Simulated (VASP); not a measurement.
# TiO (P4/mmm) in VASP: a series of runs

Aim: see how the results for TiO move with the level of theory and the settings. Levels: PBE, PBE+D3(BJ). Tasks: single point.

All numbers are computed with VASP 6.6.1; they aren't measurements. Logs are shortened: lines on timing, memory, paths and dates and some standing lists are left out, and cuts for length are marked.

### 1 The cell of the first run

The structure is tetragonal, space group P4/mmm (No. 123). Conventional cell: a = 3.068 Å, b = 3.068 Å, c = 3.753 Å, α = 90.00°, β = 90.00°, γ = 90.00°. Within 2.5 Å of Ti (site symmetry 4/mmm) lie 2 O at 1.88 Å. O (site symmetry 4/mmm) has 2 Ti at 1.88 Å within 2.5 Å.

### 2 Single point, PBE

Contents of INCAR:

```
PREC = Accurate ; ENCUT = 600
EDIFF = 1E-6 ; ISMEAR = -1
SIGMA = 0.05 ; LREAL = F
LASPH = T ; NELM = 120
ALGO = Normal ; ISIF = 2
LWAVE = F ; LCHARG = T
GGA = PE ; LELF = T
LVHAR = T ; NBANDS = 16
GGA_COMPAT = F
```

Contents of KPOINTS:

```
regular mesh
0
Gamma
  9 9 7
```

Contents of POSCAR:

```
TiO
1.0
    3.0684126317      0.0000000000      0.0000000000
    0.0000000000      3.0684126317      0.0000000000
    0.0000000000      0.0000000000      3.7526034239
Ti O
1 1
Direct
    0.0000000000      0.0000000000      0.0000000000
    0.0000000000      0.0000000000      0.5000000000
```

Potentials or basis: VASP PAW PBE potentials, release 64 (Ti_sv, O).

On the command line:

```sh
cat potpaw_PBE.64/Ti_sv/POTCAR potpaw_PBE.64/O/POTCAR > POTCAR
mpirun -np 1 vasp_std > vasp.out
```

OUTCAR:

```text
PREC = Accurate
   ENCUT = 600
   EDIFF = 1E-6
   ISMEAR = -1
   LREAL = F
   LASPH = T
   NELM = 120
   ISIF = 2
   GGA = PE

 ion  position               nearest neighbor table
   1  0.000  0.000  0.000-   2 1.88   2 1.88
   2  0.000  0.000  0.500-   1 1.88   1 1.88

  LATTYP: Found a simple tetragonal cell.
 ALAT       =     3.0684126317
 C/A-ratio  =     1.2229787432

  Lattice vectors:

 A1 = (   3.0684126317,   0.0000000000,   0.0000000000)
 A2 = (   0.0000000000,   3.0684126317,   0.0000000000)
 A3 = (   0.0000000000,   0.0000000000,   3.7526034239)

Analysis of symmetry for initial positions (statically):
=====================================================================
 Subroutine PRICEL returns:
 Original cell was already a primitive cell.

 Routine SETGRP: Setting up the symmetry group for a
 simple tetragonal supercell.

 Subroutine GETGRP returns: Found 16 space group operations
 (whereof 16 operations were pure point group operations)
 out of a pool of 16 trial point group operations.

The static configuration has the point symmetry D_4h.

Analysis of symmetry for dynamics (positions and initial velocities):
=====================================================================
 Subroutine PRICEL returns:
 Original cell was already a primitive cell.

 Routine SETGRP: Setting up the symmetry group for a
 simple tetragonal supercell.

 Subroutine GETGRP returns: Found 16 space group operations
 (whereof 16 operations were pure point group operations)
 out of a pool of 16 trial point group operations.

The dynamic configuration has the point symmetry D_4h.

 Subroutine INISYM returns: Found 16 space group operations
 (whereof 16 operations are pure point group operations),
 and found     1 'primitive' translations

----------------------------------------------------------------------------------------

                                     Primitive cell

  volume of cell :      35.3313

  direct lattice vectors                    reciprocal lattice vectors
     3.068412632  0.000000000  0.000000000     0.325901409  0.000000000  0.000000000
[... 74 lines left out ...]
   NGX,Y,Z   is equivalent  to a cutoff of  15.17, 15.17, 13.29 a.u.
   NGXF,Y,Z  is equivalent  to a cutoff of  30.34, 30.34, 26.58 a.u.
 SYSTEM =  unknown system
   PREC   = accura    normal or accurate (medium, high low for compatibility)
   ISTART =      0    job   : 0-new  1-cont  2-samecut
   ICHARG =      2    charge: 1-file 2-atom 10-const
   ISPIN  =      1    spin polarized calculation?
   LNONCOLLINEAR =      F non collinear calculations
   LSORBIT =      F    spin-orbit coupling
   LASPH  =      T    aspherical Exc in radial PAW
   ENCUT  =  600.0 eV  44.10 Ry    6.64 a.u.   6.13  6.13  7.49*2*pi/ulx,y,z
   NELM   =    120;   NELMIN=  2; NELMDL= -5     # of ELM steps
   EDIFF  = 0.1E-05   stopping-criterion for ELM
   LREAL  =      F    real-space projection
   EDIFFG = 0.1E-04   stopping-criterion for IOM
   NSW    =      0    number of steps for IOM
   IBRION =     -1    ionic relax: 0-MD 1-quasi-New 2-CG
   NFREE  =      0    steps in history (QN), initial steepest desc. (CG)
   ISIF   =      2    stress and relaxation
   ISYM   =      2    0-nonsym 1-usesym 2-fastsym
   POTIM  = 0.5000    time-step for ionic-motion
   TEBEG  =    0.0;   TEEND  =   0.0 temperature during run
   PSTRESS=    0.0 pullay stress
   NELECT =      18.0000    total number of electrons
   NUPDOWN=      -1.0000    fix difference up-down
   EMIN   =  10.00;   EMAX   =-10.00  energy-range for DOS
   EFERMI =   0.00;   METHOD = LEGACY
   ISMEAR =    -1;   SIGMA  =   0.05  broadening in eV -4-tet -1-fermi 0-gaus
   EFERMI_NEDOS =   21; number of points for ismear=-14 and -15
   IALGO  =     38    algorithm
   IMIX   =      4    mixing-type and parameters
     AMIX     =   0.40;   BMIX     =  1.00
     AMIX_MAG =   1.60;   BMIX_MAG =  1.00
  volume/ion in A,a.u.               =      17.67       119.21
  Fermi-wavevector in a.u.,A,eV,Ry     =   1.307512  2.470839 23.260343  1.709587
  Thomas-Fermi vector in A             =   2.438241
   LORBIT       =      0    0 simple, 1 ext, 2 COOP (PROOUT), +10 PAW based schemes
   GGA     = PE    functional components
   LHFCALC =     F    Hartree Fock is set to
   AEXX    =    0.0000 exact exchange contribution
   IVDW    =     0    specifies the selected vdW correction
   LEPSILON=     F    determine dielectric tensor
   LRPA    =     F    only Hartree local field effects (RPA)
 non-spin polarized calculation
  energy-cutoff  :      600.00
  volume of cell :       35.33
 maximum number of plane-waves:      1193
 NGX is ok and might be reduce to    28
   NGX = 13   NGY = 13   NGZ = 15

 number of electron      17.9999999 magnetization

 Free energy of the ion-electron system (eV)
  ---------------------------------------------------
  ext. energy  EPLUGINS =         0.00000000
  ---------------------------------------------------
  free energy    TOTEN  =       -15.75670167 eV

  energy without entropy =      -15.74272568  energy(sigma->0) =      -15.74971367

 E-fermi :   3.3180     XC(G=0):  -9.5204

 val. band max:        3.2713539749   @ k =   0.2222   0.2222   0.0000
 cond. band min:       3.3326989464   @ k =   0.3333   0.2222   0.1429
 fundamental gap:      0.0613449715
 Fermi energy:         3.3179550365

 k-point     1 :       0.0000    0.0000    0.0000
  band No.  band energies     occupation
      1     -53.9583      2.00000
      2     -30.1919      2.00000
      3     -30.1071      2.00000
      4     -30.1071      2.00000
      5     -14.7335      2.00000
      6       0.5759      2.00000
[... 433 lines left out ...]
      3     -30.1924      2.00000
      4     -30.1131      2.00000
      5     -14.3075      2.00000
      6      -0.6286      2.00000
[... 8 lines left out ...]
     15      11.5433      0.00000
     16      15.2221      0.00000

 [... further k-points ...]
[... 5 lines left out ...]
  --------------------------------------------------------------------------------------
  -------------------------------------------------------------------------------------
  Total       -0.3797292     -0.3797292     -3.2431385      0.0000000      0.0000000      0.0000000
  in kB      -17.2196509    -17.2196509   -147.0672209      0.0000000      0.0000000      0.0000000
  external PRESSURE =     -60.5021742 kB  Pullay stress =       0.0000000 kB

 VOLUME and BASIS-vectors are now :
 -----------------------------------------------------------------------------
  energy-cutoff  :      600.00
  volume of cell :       35.33
      direct lattice vectors                 reciprocal lattice vectors
     3.068412632  0.000000000  0.000000000     0.325901409  0.000000000  0.000000000
     0.000000000  3.068412632  0.000000000     0.000000000  0.325901409  0.000000000
     0.000000000  0.000000000  3.752603424     0.000000000  0.000000000  0.266481663

 POSITION                                       TOTAL-FORCE (eV/Angst)
 -----------------------------------------------------------------------------------
      0.00000      0.00000      0.00000         0.000000      0.000000      0.000000
      0.00000      0.00000      1.87630         0.000000      0.000000      0.000000
 -----------------------------------------------------------------------------------
    total drift:                               -0.000000      0.000000      0.000000

  FREE ENERGIE OF THE ION-ELECTRON SYSTEM (eV)
  ---------------------------------------------------
  free  energy   TOTEN  =       -15.7567016696 eV

  energy  without entropy=      -15.7427256750  energy(sigma->0) =      -15.74971367
```

Wall time 56 s (1 thread of AMD EPYC (Zen 3), shared host); peak memory 0.16 GiB.

What came out:

```yaml
Free_energy: -15.7567 eV
Pressure: -6.1 GPa
Band_gap_on_the_k_mesh: zero (bands 9 and 10 overlap by 0.72 eV)
```

Levels at points of the mesh, in eV from the Fermi level:
| k point | band 7 | band 8 | band 9 | band 10 | band 11 | band 12 |
| --- | --- | --- | --- | --- | --- | --- |
| (0.00, 0.00, 0.00) | -2.57 | -1.73 | -1.73 | -0.52 | 1.85 | 1.85 |

Caveat: the stress differs along the axes, from -15 to -2 GPa; semilocal functionals often make such compounds metallic where correlation or magnetic order opens a gap, which also shifts bond lengths.

### 3 Single point, PBE+D3(BJ)

This run uses another cell than the first one, of 15.93 Å³/atom.

Contents of INCAR:

```
SYSTEM = TiO
PREC = Accurate
ENCUT = 600
EDIFF = 1E-6
ISMEAR = -1
SIGMA = 0.05
LREAL = .FALSE.
LASPH = .TRUE.
NELM = 120
ALGO = Normal
ISIF = 2
LWAVE = .FALSE.
LCHARG = .TRUE.
GGA = PE
IVDW = 12
LELF = .TRUE.
LVHAR = .TRUE.
NBANDS = 16
GGA_COMPAT = .FALSE.
```

Contents of KPOINTS:

```
Automatic mesh
0
G
  9 9 7
  0 0 0
```

Contents of POSCAR:

```
TiO
1.0
    2.9469641091      0.0000000000      0.0000000000
    0.0000000000      2.9469641091      0.0000000000
    0.0000000000      0.0000000000      3.6692336515
Ti O
1 1
Direct
    0.0000000000      0.0000000000      0.0000000000
    0.0000000000      0.0000000000      0.5000000000
```

Potentials or basis: VASP PAW PBE potentials, release 64 (Ti_sv, O).

On the command line:

```sh
cat potpaw_PBE.64/Ti_sv/POTCAR potpaw_PBE.64/O/POTCAR > POTCAR
mpirun -np 1 vasp_std > vasp.out
```

It took 43 s on 1 thread of Intel Xeon 8481C, shared host; peak memory 0.18 GiB.

The run converged. Its results:

```yaml
Free_energy: -16.2898 eV
Pressure: 0.1 GPa
Band_gap_on_the_k_mesh: zero (bands 9 and 10 overlap by 0.83 eV)
Dispersion_energy_per_atom: -0.255 eV
```

Stress tensor (GPa, compression positive):
```
-0.29  0.00  0.00
 0.00 -0.29  0.00
 0.00  0.00  0.87
```

Levels at points of the mesh, in eV from the Fermi level:
```
           k point  band 5  band 6  band 7  band 8  band 9  band 10  band 11  band 12  band 13  band 14
(0.00, 0.00, 0.00)  -18.31   -2.76   -2.65   -1.69   -1.69    -0.59     2.14     2.14     2.59     5.68
```

Caveat: semilocal functionals often make such compounds metallic where correlation or magnetic order opens a gap, which also shifts bond lengths.

The gap in the log of VASP goes by the Fermi energy; the results here count the filled bands.